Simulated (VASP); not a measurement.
Wanted: the native input for a VASP 6.6.1 run.

- Task: single point
- Functional: r2SCAN
- Potentials or basis: VASP PAW PBE potentials, release 64 (Cu, O)
- Cutoff: 660 eV
- k mesh: 6 × 6 × 6
- Occupations: gaussian, width 0.01 eV
- Spin: no spin polarisation
- Dipole correction: no
- Further INCAR settings: ALGO = Normal; EDIFF = 1e-06; NBANDS = 37

Cu2O:

```
CELL_PARAMETERS angstrom
4.16116 0.00000 0.00000
0.00000 4.16116 0.00000
0.00000 0.00000 4.39407
ATOMIC_POSITIONS crystal
Cu 0.25000 0.25000 0.75000
Cu 0.75000 0.25000 0.25000
Cu 0.25000 0.75000 0.25000
Cu 0.75000 0.75000 0.75000
O 0.50000 0.50000 0.50000
O 0.00000 0.00000 0.00000
```

This cell differs from its parent crystal: epitaxial xy strain -2.0%.

The input as run:

POSCAR

```
Cu2O
1.0
    4.1611586922      0.0000000000      0.0000000000
    0.0000000000      4.1611586922      0.0000000000
    0.0000000000      0.0000000000      4.3940664123
Cu O
4 2
Direct
    0.2500000000      0.2500000000      0.7500000000
    0.7500000000      0.2500000000      0.2500000000
    0.2500000000      0.7500000000      0.2500000000
    0.7500000000      0.7500000000      0.7500000000
    0.5000000000      0.5000000000      0.5000000000
    0.0000000000      0.0000000000      0.0000000000
```

INCAR.step1

```
SYSTEM = Cu2O
PREC     = Accurate       ! precision mode
ENCUT    = 660            ! plane-wave cutoff, eV
ISMEAR   = 0              ! smearing method
SIGMA    = 0.01           ! smearing width, eV
LREAL    = .False.        ! projectors in reciprocal space
LASPH    = .True.         ! aspherical terms in the spheres
NELM     = 120            ! most SCF steps
NBANDS   = 37             ! bands
GGA      = PE             ! functional
ALGO     = Normal         ! electronic algorithm
EDIFF    = 1E-5           ! SCF threshold, eV
LWAVE    = .True.         ! write WAVECAR
LCHARG   = .False.        ! write CHGCAR
GGA_COMPAT= .False.
```

INCAR.step2

```
SYSTEM = Cu2O
PREC     = Accurate       ! precision mode
ENCUT    = 660            ! plane-wave cutoff, eV
EDIFF    = 1E-6           ! SCF threshold, eV
ISMEAR   = 0              ! smearing method
SIGMA    = 0.01           ! smearing width, eV
LREAL    = .False.        ! projectors in reciprocal space
LASPH    = .True.         ! aspherical terms in the spheres
NELM     = 120            ! most SCF steps
ALGO     = Normal         ! electronic algorithm
ISIF     = 2              ! what is computed and relaxed
LWAVE    = .False.        ! write WAVECAR
LCHARG   = .False.        ! write CHGCAR
METAGGA  = R2SCAN         ! meta-GGA
LMIXTAU  = .True.       
NBANDS   = 37             ! bands
ISTART   = 1            
GGA_COMPAT= .False.
```

KPOINTS

```
Automatic mesh
0
Gamma
  6 6 6
  0 0 0
```

Potentials or basis: VASP PAW PBE potentials, release 64 (Cu, O).

Command:

```console
$ cat potpaw_PBE.64/Cu/POTCAR potpaw_PBE.64/O/POTCAR > POTCAR
$ cp INCAR.step1 INCAR
$ mpirun -np 1 vasp_std > vasp.out
$ cp INCAR.step2 INCAR
$ mpirun -np 1 vasp_std > vasp.out
```

Results of the run:

The pressure is 1.6 GPa. The band gap on the k mesh is 0.75 eV.

Caveat: the cell differs from its parent crystal (epitaxial xy strain -2.0%); the PAW data sets were made with another functional, which shifts forces and pressure a little.

It took 13 min on 1 thread of Intel Xeon 8259CL (shared host), peak memory 0.31 GiB.
